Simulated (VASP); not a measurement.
# VSi16C15 (a cell with a defect) in VASP: single point with PBE

Aim: the single point of VSi16C15 (a cell with a defect) with PBE.

All numbers are computed with VASP 6.6.1; they aren't measurements. Logs are shortened: lines on timing, memory, paths and dates and some standing lists are left out, and cuts for length are marked.

**1. The cell of the first run**

The cell holds a defect, 32 atoms: a = 6.152 Å, b = 6.152 Å, c = 10.096 Å, α = 90.00°, β = 90.00°, γ = 120.00°.

**2. Single point, PBE**

The input, INCAR:

```
PREC = Accurate ; ENCUT = 520
EDIFF = 1E-6 ; ISMEAR = -1
SIGMA = 0.01 ; LREAL = Auto
LASPH = True ; NELM = 120
ALGO = Normal ; ISIF = 2
LWAVE = False ; LCHARG = True
GGA = PE ; LELF = True
LVHAR = True ; NELECT = 136.0
NBANDS = 90 ; GGA_COMPAT = False
```

The input, KPOINTS:

```
regular mesh
0
Gamma
  4 4 2
```

The input, POSCAR:

```
VSi16C15
1.0
    6.1520000000      0.0000000000      0.0000000000
   -3.0760000000      5.3277882840      0.0000000000
    0.0000000000      0.0000000000     10.0960000000
Si V C
16 1 15
Direct
    0.1666666667      0.3333333333     -0.0999430682
    0.1666666667      0.3333333333      0.5048108790
    0.1634517397      0.8317258698      0.0118749652
    0.1644975069      0.8322487534      0.5050993984
    0.6682741302      0.3365482603      0.0118749652
    0.6677512466      0.3355024931      0.5050993984
    0.6682741302      0.8317258698      0.0118749652
    0.6677512466      0.8322487534      0.5050993984
    0.3325461218      0.1674538782      0.2614494894
    0.3441318889      0.1558681111      0.7524602683
    0.3325461218      0.6650922435      0.2614494894
    0.3441318889      0.6882637778      0.7524602683
    0.8349077565      0.1674538782      0.2614494894
    0.8117362222      0.1558681111      0.7524602683
    0.8333333333      0.6666666667      0.2568023614
    0.8333333333      0.6666666667      0.7609809056
    0.1666666667      0.3333333333      0.1133644845
    0.1666666667      0.3333333333      0.7071535560
    0.1653817705      0.8326908852      0.1973131853
    0.1618618549      0.8309309274      0.6928306036
    0.6673091148      0.3346182295      0.1973131853
    0.6690690726      0.3381381451      0.6928306036
    0.6673091148      0.8326908852      0.1973131853
    0.6690690726      0.8309309274      0.6928306036
    0.3336270774      0.1663729226      0.4501931915
    0.3362495479      0.1637504521      0.9438792633
    0.3336270774      0.6672541548      0.4501931915
    0.3362495479      0.6724990958      0.9438792633
    0.8327458452      0.1663729226      0.4501931915
    0.8275009042      0.1637504521      0.9438792633
    0.8333333333      0.6666666667      0.4447964433
    0.8333333333      0.6666666667      0.9467333433
```

Potentials or basis: VASP PAW PBE potentials, release 64 (Si, V_sv, C).

Started as:

```console
$ cat potpaw_PBE.64/Si/POTCAR potpaw_PBE.64/V_sv/POTCAR potpaw_PBE.64/C/POTCAR > POTCAR
$ mpirun -np 1 vasp_std > vasp.out
```

OUTCAR:

```text
PREC = Accurate
   ENCUT = 520
   EDIFF = 1E-6
   ISMEAR = -1
   LREAL = Auto
   LASPH = True
   NELM = 120
   ISIF = 2
   GGA = PE
   NELECT = 136.0

 ion  position               nearest neighbor table
   1  0.167  0.333  0.900-  26 1.86  28 1.86  30 1.86  18 1.95  17 2.15  10 2.41  12 2.41  14 2.41

   2  0.167  0.333  0.505-  25 1.86  27 1.86  29 1.86  18 2.04  11 3.03   9 3.03  13 3.03   4 3.08
                             8 3.08   8 3.08   4 3.08   6 3.08   6 3.08  10 3.13  12 3.13  14 3.13
   3  0.163  0.832  0.012-  19 1.87  32 1.88  28 1.90  26 1.90  15 3.03   5 3.05   7 3.05  16 3.08
                             9 3.09  11 3.09   5 3.11   7 3.11  12 3.14  10 3.14
   4  0.164  0.832  0.505-  27 1.86  25 1.86  31 1.87  20 1.90  12 3.04  10 3.04   9 3.04  11 3.04
                             6 3.06   8 3.06  15 3.07   2 3.08   2 3.08   6 3.10   8 3.10  16 3.13
   5  0.668  0.337  0.012-  21 1.87  32 1.88  30 1.90  26 1.90  15 3.03   7 3.05   3 3.05  16 3.08
                             9 3.09  13 3.09   7 3.11   3 3.11  14 3.14  10 3.14
   6  0.668  0.336  0.505-  29 1.86  25 1.86  31 1.87  22 1.90  14 3.04  10 3.04   9 3.04  13 3.04
                             4 3.06   8 3.06  15 3.07   2 3.08   2 3.08   8 3.10   4 3.10  16 3.13
   7  0.668  0.832  0.012-  23 1.87  32 1.88  30 1.90  28 1.90  15 3.03   5 3.05   3 3.05  16 3.08
                            13 3.09  11 3.09   5 3.11   3 3.11  14 3.14  12 3.14
   8  0.668  0.832  0.505-  29 1.86  27 1.86  31 1.87  24 1.90  14 3.04  12 3.04  13 3.04  11 3.04
                             6 3.06   4 3.06  15 3.07   2 3.08   2 3.08   6 3.10   4 3.10  16 3.13
   9  0.333  0.167  0.261-  19 1.90  21 1.90  25 1.91  17 2.32   2 3.03   4 3.04   6 3.04  11 3.06
                            13 3.06  15 3.08  15 3.08   3 3.09   5 3.09  11 3.09  13 3.09
  10  0.344  0.156  0.752-  20 1.84  22 1.84  26 1.93  18 1.95   1 2.41  12 2.88  14 2.88   4 3.04
                             6 3.04  16 3.08  16 3.08   2 3.13   3 3.14   5 3.14
  11  0.333  0.665  0.261-  23 1.90  19 1.90  27 1.91  17 2.32   2 3.03   8 3.04   4 3.04   9 3.06
                            13 3.06  15 3.08  15 3.08   7 3.09   3 3.09  13 3.09   9 3.09
  12  0.344  0.688  0.752-  20 1.84  24 1.84  28 1.93  18 1.95   1 2.41  10 2.88  14 2.88   4 3.04
                             8 3.04  16 3.08  16 3.08   2 3.13   3 3.14   7 3.14
  13  0.835  0.167  0.261-  23 1.90  21 1.90  29 1.91  17 2.32   2 3.03   8 3.04   6 3.04  11 3.06
                             9 3.06  15 3.08  15 3.08   7 3.09   5 3.09  11 3.09   9 3.09
  14  0.812  0.156  0.752-  22 1.84  24 1.84  30 1.93  18 1.95   1 2.41  12 2.88  10 2.88   6 3.04
                             8 3.04  16 3.08  16 3.08   2 3.13   5 3.14   7 3.14
  15  0.833  0.667  0.257-  23 1.87  21 1.87  19 1.87  31 1.90   7 3.03   5 3.03   3 3.03   8 3.07
                             6 3.07   4 3.07  13 3.08  11 3.08   9 3.08   9 3.08  13 3.08  11 3.08
  16  0.833  0.667  0.761-  32 1.88  24 1.88  22 1.88  20 1.88  14 3.08  12 3.08  10 3.08  10 3.08
                            14 3.08  12 3.08   7 3.08   5 3.08   3 3.08   8 3.13   6 3.13   4 3.13
  17  0.167  0.333  0.113-   1 2.15  11 2.32   9 2.32  13 2.32  26 2.49  28 2.49  30 2.49
  18  0.167  0.333  0.707-  10 1.95  12 1.95  14 1.95   1 1.95   2 2.04
  19  0.165  0.833  0.197-  15 1.87   3 1.87   9 1.90  11 1.90
  20  0.162  0.831  0.693-  12 1.84  10 1.84  16 1.88   4 1.90
  21  0.667  0.335  0.197-  15 1.87   5 1.87   9 1.90  13 1.90
  22  0.669  0.338  0.693-  14 1.84  10 1.84  16 1.88   6 1.90
  23  0.667  0.833  0.197-  15 1.87   7 1.87  13 1.90  11 1.90
  24  0.669  0.831  0.693-  14 1.84  12 1.84  16 1.88   8 1.90
  25  0.334  0.166  0.450-   2 1.86   4 1.86   6 1.86   9 1.91
  26  0.336  0.164  0.944-   1 1.86   3 1.90   5 1.90  10 1.93  17 2.49
  27  0.334  0.667  0.450-   2 1.86   4 1.86   8 1.86  11 1.91
  28  0.336  0.672  0.944-   1 1.86   3 1.90   7 1.90  12 1.93  17 2.49
  29  0.833  0.166  0.450-   2 1.86   6 1.86   8 1.86  13 1.91
  30  0.828  0.164  0.944-   1 1.86   5 1.90   7 1.90  14 1.93  17 2.49
  31  0.833  0.667  0.445-   8 1.87   6 1.87   4 1.87  15 1.90
  32  0.833  0.667  0.947-  16 1.88   7 1.88   5 1.88   3 1.88

  LATTYP: Found a hexagonal cell.
 ALAT       =     6.1520000000
 C/A-ratio  =     1.6410923277

  Lattice vectors:

 A1 = (   6.1520000000,   0.0000000000,   0.0000000000)
 A2 = (  -3.0760000000,   5.3277882840,   0.0000000000)
 A3 = (   0.0000000000,   0.0000000000,  10.0960000000)

Analysis of symmetry for initial positions (statically):
=====================================================================
 Subroutine PRICEL returns:
 Original cell was already a primitive cell.

 Routine SETGRP: Setting up the symmetry group for a
 hexagonal supercell.

 Subroutine GETGRP returns: Found  6 space group operations
 (whereof  2 operations were pure point group operations)
 out of a pool of 24 trial point group operations.

The static configuration has the point symmetry C_1h.
 The point group associated with its full space group is C_3v.

Analysis of symmetry for dynamics (positions and initial velocities):
=====================================================================
 Subroutine PRICEL returns:
 Original cell was already a primitive cell.

 Routine SETGRP: Setting up the symmetry group for a
 hexagonal supercell.

 Subroutine GETGRP returns: Found  6 space group operations
 (whereof  2 operations were pure point group operations)
 out of a pool of 24 trial point group operations.

[... 94 lines left out ...]
Automatic generation of k-mesh.
 Grid dimensions read from file:
 generate k-points for:    4    4    2

 Generating k-lattice:

  Cartesian coordinates                     Fractional coordinates (reciprocal lattice)
     0.040637191  0.023461893  0.000000000     0.250000000  0.000000000  0.000000000
     0.000000000  0.046923787  0.000000000     0.000000000  0.250000000  0.000000000
     0.000000000  0.000000000  0.049524564     0.000000000  0.000000000  0.500000000

  Length of vectors
     0.046923787  0.046923787  0.049524564

  Shift w.r.t. Gamma in fractional coordinates (k-lattice)
     0.000000000  0.000000000  0.000000000

 Subroutine IBZKPT returns following result:
 ===========================================

 Found      8 irreducible k-points:

 Following reciprocal coordinates:
            Coordinates               Weight
  0.000000  0.000000  0.000000      1.000000
  0.250000  0.000000  0.000000      6.000000
  0.500000  0.000000  0.000000      3.000000
  0.250000  0.250000  0.000000      6.000000
  0.000000  0.000000  0.500000      1.000000
  0.250000  0.000000  0.500000      6.000000
  0.500000  0.000000  0.500000      3.000000
  0.250000  0.250000  0.500000      6.000000
   k-points           NKPTS =      8   k-points in BZ     NKDIM =      8   number of bands    NBANDS=     90
   number of dos      NEDOS =    301   number of ions     NIONS =     32
   total plane-waves  NPLWV = 184320
   dimension x,y,z NGX =    48 NGY =   48 NGZ =   80
   dimension x,y,z NGXF=    96 NGYF=   96 NGZF=  160
   ions per type =              16   1  15
   NGX,Y,Z   is equivalent  to a cutoff of  12.97, 12.97, 13.17 a.u.
   NGXF,Y,Z  is equivalent  to a cutoff of  25.94, 25.94, 26.35 a.u.
 SYSTEM =  unknown system
   PREC   = accura    normal or accurate (medium, high low for compatibility)
   ISTART =      0    job   : 0-new  1-cont  2-samecut
   ICHARG =      2    charge: 1-file 2-atom 10-const
   ISPIN  =      1    spin polarized calculation?
   LNONCOLLINEAR =      F non collinear calculations
   LSORBIT =      F    spin-orbit coupling
   LASPH  =      T    aspherical Exc in radial PAW
   ENCUT  =  520.0 eV  38.22 Ry    6.18 a.u.  11.44 11.44 18.77*2*pi/ulx,y,z
   NELM   =    120;   NELMIN=  2; NELMDL= -5     # of ELM steps
   EDIFF  = 0.1E-05   stopping-criterion for ELM
   LREAL  =      T    real-space projection
   EDIFFG = 0.1E-04   stopping-criterion for IOM
   NSW    =      0    number of steps for IOM
   IBRION =     -1    ionic relax: 0-MD 1-quasi-New 2-CG
   NFREE  =      0    steps in history (QN), initial steepest desc. (CG)
   ISIF   =      2    stress and relaxation
   ISYM   =      2    0-nonsym 1-usesym 2-fastsym
   POTIM  = 0.5000    time-step for ionic-motion
   TEBEG  =    0.0;   TEEND  =   0.0 temperature during run
   PSTRESS=    0.0 pullay stress
   NELECT =     136.0000    total number of electrons
   NUPDOWN=      -1.0000    fix difference up-down
   EMIN   =  10.00;   EMAX   =-10.00  energy-range for DOS
   EFERMI =   0.00;   METHOD = LEGACY
   ISMEAR =    -1;   SIGMA  =   0.01  broadening in eV -4-tet -1-fermi 0-gaus
   EFERMI_NEDOS =   21; number of points for ismear=-14 and -15
   IALGO  =     38    algorithm
   IMIX   =      4    mixing-type and parameters
     AMIX     =   0.40;   BMIX     =  1.00
     AMIX_MAG =   1.60;   BMIX_MAG =  1.00
  volume/ion in A,a.u.               =      10.34        69.78
  Fermi-wavevector in a.u.,A,eV,Ry     =   1.217167  2.300113 20.156978  1.481496
  Thomas-Fermi vector in A             =   2.352497
   LORBIT       =      0    0 simple, 1 ext, 2 COOP (PROOUT), +10 PAW based schemes
   GGA     = PE    functional components
   LHFCALC =     F    Hartree Fock is set to
   AEXX    =    0.0000 exact exchange contribution
   IVDW    =     0    specifies the selected vdW correction
   LEPSILON=     F    determine dielectric tensor
   LRPA    =     F    only Hartree local field effects (RPA)
 non-spin polarized calculation
  energy-cutoff  :      520.00
  volume of cell :      330.91
 maximum number of plane-waves:      8977
 NGX is ok and might be reduce to    48

 number of electron     135.9999996 magnetization

 Free energy of the ion-electron system (eV)
  ---------------------------------------------------
  ext. energy  EPLUGINS =         0.00000000
  ---------------------------------------------------
  free energy    TOTEN  =      -242.81527328 eV

  energy without entropy =     -242.81527320  energy(sigma->0) =     -242.81527324

 E-fermi :  10.4097     XC(G=0): -11.4655

 val. band max:       10.2674422926   @ k =   0.2500   0.2500   0.0000
 cond. band min:      10.5515713958   @ k =   0.2500   0.2500   0.0000
 fundamental gap:      0.2841291032
 Fermi energy:        10.4097095315

 k-point     1 :       0.0000    0.0000    0.0000
  band No.  band energies     occupation
      1     -53.3122      2.00000
      2     -27.3882      2.00000
      3     -27.3882      2.00000
      4     -27.0773      2.00000
      5      -7.5174      2.00000
      6      -6.0680      2.00000
[... 653 lines left out ...]
     79      13.4455      0.00000
     80      13.5725      0.00000
 [bands above 80 left out]

------------------------ aborting loop because EDIFF is reached ----------------------------------------

  FORCE on cell =-STRESS in cart. coord.  units (eV):
  Direction    XX          YY          ZZ          XY          YZ          ZX
  --------------------------------------------------------------------------------------
  -------------------------------------------------------------------------------------
  Total        8.5613642      8.5613642      2.4490017      0.0000000      0.0000000      0.0000000
  in kB       41.4515647     41.4515647     11.8573335      0.0000000      0.0000000      0.0000000
  external PRESSURE =      31.5868209 kB  Pullay stress =       0.0000000 kB

 VOLUME and BASIS-vectors are now :
 -----------------------------------------------------------------------------
  energy-cutoff  :      520.00
  volume of cell :      330.91
      direct lattice vectors                 reciprocal lattice vectors
     6.152000000  0.000000000  0.000000000     0.162548765  0.093847573  0.000000000
    -3.076000000  5.327788284  0.000000000     0.000000000  0.187695146  0.000000000
     0.000000000  0.000000000 10.096000000     0.000000000  0.000000000  0.099049128

 POSITION                                       TOTAL-FORCE (eV/Angst)
 -----------------------------------------------------------------------------------
      0.00000      1.77593      9.08697        -0.000000      0.000000     -0.058145
      0.00000      1.77593      5.09657        -0.000000      0.000000     -0.000482
     -1.55283      4.43126      0.11989         0.005789      0.003342     -0.001931
     -1.54801      4.43405      5.09948        -0.000098     -0.000056      0.000408
      3.07600      1.79306      0.11989         0.000000     -0.006685     -0.001931
      3.07600      1.78749      5.09948        -0.000000      0.000113      0.000408
[... 24 lines left out ...]
      3.07600      3.55186      4.49066        -0.000000      0.000000      0.008313
      3.07600      3.55186      9.55822        -0.000000      0.000000      0.018916
 -----------------------------------------------------------------------------------
    total drift:                                0.000000     -0.000000      0.049409

  FREE ENERGIE OF THE ION-ELECTRON SYSTEM (eV)
  ---------------------------------------------------
  free  energy   TOTEN  =      -242.8152732751 eV

  energy  without entropy=     -242.8152731951  energy(sigma->0) =     -242.81527324
```

It took 11 min on 1 thread of Oxide Virtual Turin-like, shared host; peak memory 0.47 GiB.

Results:

```
Free energy   : -242.8153 eV
Largest force : 0.058 eV/Å
```

Forces in eV/Å, atoms in the order of the input:
```
Si   0.000  0.000 -0.058
Si   0.000  0.000  0.000
Si   0.006  0.003 -0.002
Si   0.000  0.000  0.000
Si   0.000 -0.007 -0.002
Si   0.000  0.000  0.000
Si  -0.006  0.003 -0.002
Si   0.000  0.000  0.000
Si   0.008 -0.005  0.010
Si  -0.008  0.005  0.002
Si   0.000  0.009  0.010
Si   0.000 -0.010  0.002
Si  -0.008 -0.005  0.010
Si   0.008  0.005  0.002
Si   0.000  0.000 -0.005
Si   0.000  0.000 -0.015
V    0.000  0.000  0.045
C    0.000  0.000  0.007
C    0.000  0.000 -0.001
C    0.000  0.000 -0.007
C    0.000  0.000 -0.001
C    0.000 -0.001 -0.007
C    0.000  0.000 -0.001
C    0.000  0.000 -0.007
C   -0.003  0.002 -0.008
C    0.010 -0.006  0.006
C    0.000 -0.003 -0.008
C    0.000  0.011  0.006
C    0.003  0.002 -0.008
C   -0.010 -0.006  0.006
C    0.000  0.000  0.008
C    0.000  0.000  0.019
```

Levels at points of the mesh, in eV from the Fermi level:
| k point | band 66 | band 67 | band 68 | band 69 | band 70 | band 71 |
| --- | --- | --- | --- | --- | --- | --- |
| (0.00, 0.00, 0.00) | -1.02 | -0.96 | -0.96 | 0.30 | 0.30 | 0.30 |
| (0.50, 0.00, 0.00) | -2.12 | -0.72 | -0.53 | 0.43 | 0.67 | 1.02 |
| (0.00, 0.00, 0.50) | -1.05 | -0.96 | -0.96 | 0.17 | 0.33 | 0.33 |
| (0.50, 0.00, 0.50) | -2.18 | -0.63 | -0.54 | 0.35 | 0.75 | 1.15 |

Caveat: the cell carries a net charge on a neutralising background, which shifts energy and pressure; the cell is charged against a uniform background, so pressure and absolute levels hang on convention.
